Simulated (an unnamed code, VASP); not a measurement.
# EuMn3 in VASP and in the unnamed code

```
Eu Mn
1.0
     4.25452    0.00000    0.00000
     0.00000    4.25452    0.00000
     0.00000    0.00000    4.25452
Eu Mn
1 3
Cartesian
  0.0000 0.0000 0.0000
  0.0000 2.1273 2.1273
  2.1273 2.1273 0.0000
  2.1273 0.0000 2.1273
```

Alike in both runs: task single point; functional PBE; k mesh 8 × 8 × 8; occupations gaussian, width 0.05 eV; collinear spin; Hubbard terms Eu f U = 6.0 eV.

|  | VASP | unnamed code |
| --- | --- | --- |
| version | VASP 6.6.1 | unnamed code |
| potentials or method | VASP PAW PBE potentials, release 64 (Eu, Mn_pv) | scalar-relativistic, plane waves, PAW |
| plane-wave cutoff (eV) | 520 | 420 |
| valence electrons in the cell | 56 | 62 |

The unnamed code gave:

| Property | Result |
| --- | --- |
| gap on the k mesh at the Fermi level (eV) | none |
| pressure (GPa) | -2.1 |
| net moment per atom (μB) | 0.93 |
| size of the moment on the site where the two differ most (μB) | 6.87 |

Question: Which values does VASP return?

Answer: gap on the k mesh at the Fermi level (eV): none; pressure (GPa): -2.3; net moment per atom (μB): 0.93; size of the moment on the site where the two differ most (μB): 6.72.

Site moments also hang on the region over which each program counts them. The programs project onto different local orbitals, so the same U acts differently, and such runs can settle in different states. A gap of «none» marks a metal or a gap that the smearing closes. VASP's potentials hold 56 valence electrons a cell and the unnamed code's 62, so a difference there can come from the potentials and not from the codes. The unnamed code's warnings: filled band counts differ across k points.

Spin-orbit coupling is off throughout.

Cost of the runs:

- unnamed code: 19 s of wall time on 2 threads of an Arm Neoverse V2, started by `dft run input.yaml --threads 2 --pin off --max-ram 2662MiB --backend cpu --events-out ev --progress --plain --runs-dir out`.

Each run was timed once on a host shared with other jobs, which can slow it. A time includes anything else that the run computed. The unnamed code was a development build.
